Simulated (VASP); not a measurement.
# Ti (P6_3/mmc) in VASP: a series of runs

Runs on Ti. Level: HSE06. Tasks: single point.

All numbers are computed with VASP 6.6.1; they aren't measurements. Logs are shortened: lines on timing, memory, paths and dates and some standing lists are left out, and cuts for length are marked.

## 1. The cell of the first run

Symmetry: P6_3/mmc, No. 194, hexagonal system. Conventional cell: a = 2.890 Å, b = 2.890 Å, c = 4.584 Å, α = 90.00°, β = 90.00°, γ = 120.00°. Ti (site symmetry -6m2) has 12 Ti at 2.84 to 2.89 Å within 3.7 Å.

## 2. Single point, HSE06

Input file POSCAR:

```
Ti
1.0
    2.8897790207      0.0000000000      0.0000000000
   -1.4448895104      2.5026220433      0.0000000000
    0.0000000000      0.0000000000      4.5844629888
Ti
2
Direct
    0.6666666667      0.3333333333      0.7500000000
    0.3333333333      0.6666666667      0.2500000000
```

Input file INCAR.step1:

```
SYSTEM = Ti
PREC     = Accurate       ! precision mode
ENCUT    = 520            ! plane-wave cutoff, eV
EDIFF    = 1E-5           ! SCF threshold, eV
ISMEAR   = -1             ! smearing method
SIGMA    = 0.05           ! smearing width, eV
LREAL    = .False.        ! projectors in reciprocal space
LASPH    = .True.         ! aspherical terms in the spheres
NELM     = 60             ! most SCF steps
ALGO     = Normal         ! electronic algorithm
ISIF     = 2              ! what is computed and relaxed
LWAVE    = .True.         ! write WAVECAR
LCHARG   = .False.        ! write CHGCAR
GGA      = PE             ! functional
NBANDS   = 19             ! bands
```

Input file INCAR.step2:

```
SYSTEM = Ti
PREC     = Accurate       ! precision mode
ENCUT    = 520            ! plane-wave cutoff, eV
EDIFF    = 1E-6           ! SCF threshold, eV
ISMEAR   = -1             ! smearing method
SIGMA    = 0.05           ! smearing width, eV
LREAL    = .False.        ! projectors in reciprocal space
LASPH    = .True.         ! aspherical terms in the spheres
NELM     = 60             ! most SCF steps
ALGO     = Normal         ! electronic algorithm
ISIF     = 2              ! what is computed and relaxed
LWAVE    = .False.        ! write WAVECAR
LCHARG   = .False.        ! write CHGCAR
GGA      = PE             ! functional
LHFCALC  = .True.         ! exact exchange
HFSCREEN = 0.2079         ! screening, 1/A
PRECFOCK = Normal       
ISTART   = 1            
NBANDS   = 19             ! bands
```

Input file KPOINTS:

```
Automatic mesh
0
Gamma
  6 6 4
  0 0 0
```

Potentials or basis: VASP PAW PBE potentials, release 64 (Ti_sv).

Run with:

```sh
cat potpaw_PBE.64/Ti_sv/POTCAR > POTCAR
cp INCAR.step1 INCAR
mpirun -np 1 vasp_std > vasp.out
cp INCAR.step2 INCAR
mpirun -np 1 vasp_std > vasp.out
```

OUTCAR:

```text
SYSTEM = Ti
   PREC = Accurate
   ENCUT = 520
   EDIFF = 1E-6
   ISMEAR = -1
   LREAL = .False.
   LASPH = .True.
   NELM = 60
   ISIF = 2
   GGA = PE
   LHFCALC = .True.
   HFSCREEN = 0.2079
   PRECFOCK = Normal
   ISTART = 1

 ion  position               nearest neighbor table
   1  0.667  0.333  0.750-   2 2.84   2 2.84   2 2.84   2 2.84   2 2.84   2 2.84
   2  0.333  0.667  0.250-   1 2.84   1 2.84   1 2.84   1 2.84   1 2.84   1 2.84

  LATTYP: Found a hexagonal cell.
 ALAT       =     2.8897790207
 C/A-ratio  =     1.5864406780

  Lattice vectors:

 A1 = (   2.8897790207,   0.0000000000,   0.0000000000)
 A2 = (  -1.4448895104,   2.5026220433,   0.0000000000)
 A3 = (   0.0000000000,   0.0000000000,   4.5844629888)

Analysis of symmetry for initial positions (statically):
=====================================================================
 Subroutine PRICEL returns:
 Original cell was already a primitive cell.

 Routine SETGRP: Setting up the symmetry group for a
 hexagonal supercell.

 Subroutine GETGRP returns: Found 24 space group operations
 (whereof 12 operations were pure point group operations)
 out of a pool of 24 trial point group operations.

The static configuration has the point symmetry D_3d.
 The point group associated with its full space group is D_6h.

Analysis of symmetry for dynamics (positions and initial velocities):
=====================================================================
 Subroutine PRICEL returns:
 Original cell was already a primitive cell.

 Routine SETGRP: Setting up the symmetry group for a
 hexagonal supercell.

 Subroutine GETGRP returns: Found 24 space group operations
 (whereof 12 operations were pure point group operations)
 out of a pool of 24 trial point group operations.

The dynamic configuration has the point symmetry D_3d.
 The point group associated with its full space group is D_6h.

 Subroutine INISYM returns: Found 24 space group operations
 (whereof 12 operations are pure point group operations),
 and found     1 'primitive' translations

----------------------------------------------------------------------------------------

                                     Primitive cell

  volume of cell :      33.1549

  direct lattice vectors                    reciprocal lattice vectors
     2.889779021  0.000000000  0.000000000     0.346047221  0.199790456  0.000000000
    -1.444889510  2.502622043  0.000000000     0.000000000  0.399580913  0.000000000
     0.000000000  0.000000000  4.584462989     0.000000000  0.000000000  0.218128056

  length of vectors
     2.889779021  2.889779021  4.584462989     0.399580913  0.399580913  0.218128056

  position of ions in fractional coordinates (direct lattice)
     0.666666667  0.333333333  0.750000000
     0.333333333  0.666666667  0.250000000

  ion indices of the primitive-cell ions
   primitive index   ion index
                 1           1
                 2           2

----------------------------------------------------------------------------------------

 KPOINTS: Automatic mesh

Automatic generation of k-mesh.
 Grid dimensions read from file:
 generate k-points for:    6    6    4

 Generating k-lattice:

  Cartesian coordinates                     Fractional coordinates (reciprocal lattice)
     0.057674537  0.033298409  0.000000000     0.166666667 -0.000000000  0.000000000
     0.000000000  0.066596819  0.000000000     0.000000000  0.166666667  0.000000000
     0.000000000  0.000000000  0.054532014     0.000000000  0.000000000  0.250000000

  Length of vectors
     0.066596819  0.066596819  0.054532014

  Shift w.r.t. Gamma in fractional coordinates (k-lattice)
     0.000000000  0.000000000  0.000000000

 Subroutine IBZKPT returns following result:
 ===========================================

 Found     21 irreducible k-points:

 Following reciprocal coordinates:
            Coordinates               Weight
  0.000000  0.000000  0.000000      1.000000
  0.166667 -0.000000  0.000000      6.000000
  0.333333 -0.000000  0.000000      6.000000
  0.500000  0.000000  0.000000      3.000000
  0.166667  0.166667  0.000000      6.000000
  0.333333  0.166667  0.000000     12.000000
[... 13 lines left out ...]
  0.333333  0.166667  0.500000     12.000000
  0.333333  0.333333  0.500000      2.000000
   k-points           NKPTS =     21   k-points in BZ     NKDIM =    144   number of bands    NBANDS=     19
   number of dos      NEDOS =    301   number of ions     NIONS =      2
   total plane-waves  NPLWV =  20736
   dimension x,y,z NGX =    24 NGY =   24 NGZ =   36
   dimension x,y,z NGXF=    48 NGYF=   48 NGZF=   72
   ions per type =               2
   NGX,Y,Z   is equivalent  to a cutoff of  13.81, 13.81, 13.05 a.u.
   NGXF,Y,Z  is equivalent  to a cutoff of  27.61, 27.61, 26.11 a.u.
 SYSTEM =  Ti
   PREC   = accura    normal or accurate (medium, high low for compatibility)
   ISTART =      1    job   : 0-new  1-cont  2-samecut
   ICHARG =      0    charge: 1-file 2-atom 10-const
   ISPIN  =      1    spin polarized calculation?
   LNONCOLLINEAR =      F non collinear calculations
   LSORBIT =      F    spin-orbit coupling
   LASPH  =      T    aspherical Exc in radial PAW
   ENCUT  =  520.0 eV  38.22 Ry    6.18 a.u.   5.37  5.37  8.52*2*pi/ulx,y,z
   NELM   =     60;   NELMIN=  2; NELMDL=  0     # of ELM steps
   EDIFF  = 0.1E-05   stopping-criterion for ELM
   LREAL  =      F    real-space projection
   EDIFFG = 0.1E-04   stopping-criterion for IOM
   NSW    =      0    number of steps for IOM
   IBRION =     -1    ionic relax: 0-MD 1-quasi-New 2-CG
   NFREE  =      0    steps in history (QN), initial steepest desc. (CG)
   ISIF   =      2    stress and relaxation
   ISYM   =      3    0-nonsym 1-usesym 2-fastsym
   POTIM  = 0.5000    time-step for ionic-motion
   TEBEG  =    0.0;   TEEND  =   0.0 temperature during run
   PSTRESS=    0.0 pullay stress
   NELECT =      24.0000    total number of electrons
   NUPDOWN=      -1.0000    fix difference up-down
   EMIN   =  10.00;   EMAX   =-10.00  energy-range for DOS
   EFERMI =   0.00;   METHOD = LEGACY
   ISMEAR =    -1;   SIGMA  =   0.05  broadening in eV -4-tet -1-fermi 0-gaus
   EFERMI_NEDOS =   21; number of points for ismear=-14 and -15
   IALGO  =     38    algorithm
   IMIX   =      1    mixing-type and parameters
     AMIX     =   0.40;   BMIX     =  1.00
     AMIX_MAG =   1.60;   BMIX_MAG =  1.00
  volume/ion in A,a.u.               =      16.58       111.87
  Fermi-wavevector in a.u.,A,eV,Ry     =   1.469927  2.777759 29.397912  2.160686
  Thomas-Fermi vector in A             =   2.585245
   LORBIT       =      0    0 simple, 1 ext, 2 COOP (PROOUT), +10 PAW based schemes
   GGA     = PE    functional components
   LHFCALC =     T    Hartree Fock is set to
   PRECFOCK=normal    Normal, Fast or Accurate (Low or Medium for compatibility)
   ENCUT4O =  -1.0   cutoff for four orbital integrals eV
   NKREDX  =     1    reduce k-point grid by
   NKREDY  =     1    reduce k-point grid by
   NKREDZ  =     1    reduce k-point grid by
   AEXX    =    0.2500 exact exchange contribution
   HFSCREEN=    0.2079 screening length (either q_TF or 0.3 A-1)
   HFSCREENC=   0.2079 screening length for correlation (either q_TF or 0.3 A-1)
   ENCUTFOCK=  -1.0 apply spherical cutoff to Coloumb kernel
   IVDW    =     0    specifies the selected vdW correction
   LEPSILON=     F    determine dielectric tensor
   LRPA    =     F    only Hartree local field effects (RPA)
 non-spin polarized calculation
  energy-cutoff  :      520.00
  volume of cell :       33.15
 maximum number of plane-waves:       911
 NGX is ok and might be reduce to    24

 number of electron      24.0000001 magnetization

 Free energy of the ion-electron system (eV)
  ---------------------------------------------------
  ext. energy  EPLUGINS =         0.00000000
  ---------------------------------------------------
  free energy    TOTEN  =       -18.91027232 eV

  energy without entropy =      -18.89013825  energy(sigma->0) =      -18.90020529

 E-fermi :   9.0848     XC(G=0):  -9.6370

 val. band max:        9.0487021484   @ k =   0.3333   0.3333   0.2500
 cond. band min:       9.1264917158   @ k =   0.3333   0.1667   0.5000
 fundamental gap:      0.0777895674
 Fermi energy:         9.0847537094

 k-point     1 :       0.0000    0.0000    0.0000
  band No.  band energies     occupation
      1     -52.8457      2.00000
      2     -52.6714      2.00000
      3     -27.8606      2.00000
      4     -27.0681      2.00000
      5     -27.0681      2.00000
      6     -26.9734      2.00000
[... 11 lines left out ...]
     18      11.4345      0.00000
     19      13.0925      0.00000

 k-point     2 :       0.1667   -0.0000    0.0000
  band No.  band energies     occupation
      1     -52.8124      2.00000
      2     -52.6588      2.00000
      3     -27.7820      2.00000
      4     -27.2167      2.00000
      5     -27.1128      2.00000
      6     -27.1044      2.00000
[... 11 lines left out ...]
     18      11.3819      0.00000
     19      13.3472      0.00000

 k-point     3 :       0.3333   -0.0000    0.0000
  band No.  band energies     occupation
      1     -52.7391      2.00000
      2     -52.6396      2.00000
      3     -27.5944      2.00000
      4     -27.5252      2.00000
      5     -27.3821      2.00000
      6     -27.1959      2.00000
[... 11 lines left out ...]
     18      12.6495      0.00000
     19      13.6067      0.00000

 k-point     4 :       0.5000    0.0000    0.0000
  band No.  band energies     occupation
      1     -52.6937      2.00000
      2     -52.6385      2.00000
      3     -27.6818      2.00000
      4     -27.5116      2.00000
      5     -27.4569      2.00000
      6     -27.2354      2.00000
[... 341 lines left out ...]
     18      12.9330      0.00000
     19      13.2588      0.00000

 k-point    20 :       0.3333    0.1667    0.5000
  band No.  band energies     occupation
      1     -52.6659      2.00000
      2     -52.6659      2.00000
      3     -27.6810      2.00000
      4     -27.6810      2.00000
      5     -27.2703      2.00000
      6     -27.2703      2.00000
[... 11 lines left out ...]
     18      13.2446      0.00000
     19      14.5589      0.00000

 k-point    21 :       0.3333    0.3333    0.5000
  band No.  band energies     occupation
      1     -52.6542      2.00000
      2     -52.6542      2.00000
      3     -27.6346      2.00000
      4     -27.6346      2.00000
      5     -27.4057      2.00000
      6     -27.4057      2.00000
[... 11 lines left out ...]
     18      12.9989      0.00000
     19      16.8740      0.00000

------------------------ aborting loop because EDIFF is reached ----------------------------------------

  FORCE on cell =-STRESS in cart. coord.  units (eV):
  Direction    XX          YY          ZZ          XY          YZ          ZX
  --------------------------------------------------------------------------------------
  -------------------------------------------------------------------------------------
  Total        0.8362680      0.8362680      1.0670206     -0.0000000      0.0000000     -0.0000000
  in kB       40.4117516     40.4117516     51.5626248     -0.0000000      0.0000000     -0.0000000
  external PRESSURE =      44.1287094 kB  Pullay stress =       0.0000000 kB

 VOLUME and BASIS-vectors are now :
 -----------------------------------------------------------------------------
  energy-cutoff  :      520.00
  volume of cell :       33.15
      direct lattice vectors                 reciprocal lattice vectors
     2.889779021  0.000000000  0.000000000     0.346047221  0.199790456  0.000000000
    -1.444889510  2.502622043  0.000000000     0.000000000  0.399580913  0.000000000
     0.000000000  0.000000000  4.584462989     0.000000000  0.000000000  0.218128056

 POSITION                                       TOTAL-FORCE (eV/Angst)
 -----------------------------------------------------------------------------------
      1.44489      0.83421      3.43835        -0.000000      0.000000      0.000000
     -0.00000      1.66841      1.14612         0.000000     -0.000000     -0.000000
 -----------------------------------------------------------------------------------
    total drift:                                0.000001     -0.000001     -0.000001

  FREE ENERGIE OF THE ION-ELECTRON SYSTEM (eV)
  ---------------------------------------------------
  free  energy   TOTEN  =       -18.9102723165 eV

  energy  without entropy=      -18.8901382541  energy(sigma->0) =      -18.90020529
```

Run time: 1.7 h. Hardware: 1 thread of Intel Xeon Platinum 8259CL at 2.50GHz (Skylake/Cascade Lake), shared host; peak memory 0.27 GiB.

Results:

```yaml
Free_energy: -18.9103 eV
Pressure: 4.4 GPa
Band_gap_on_the_k_mesh: zero (bands 12 and 13 overlap by 1.83 eV)
```

Caveat: the k points lie up to 0.42 Å⁻¹ apart, too coarse for converged energies and pressures of a metal; the PAW data sets were made with another functional, which shifts forces and pressure a little.

[end of part 1 of 2]

The gap in the log of VASP goes by the Fermi energy; the results here count the filled bands.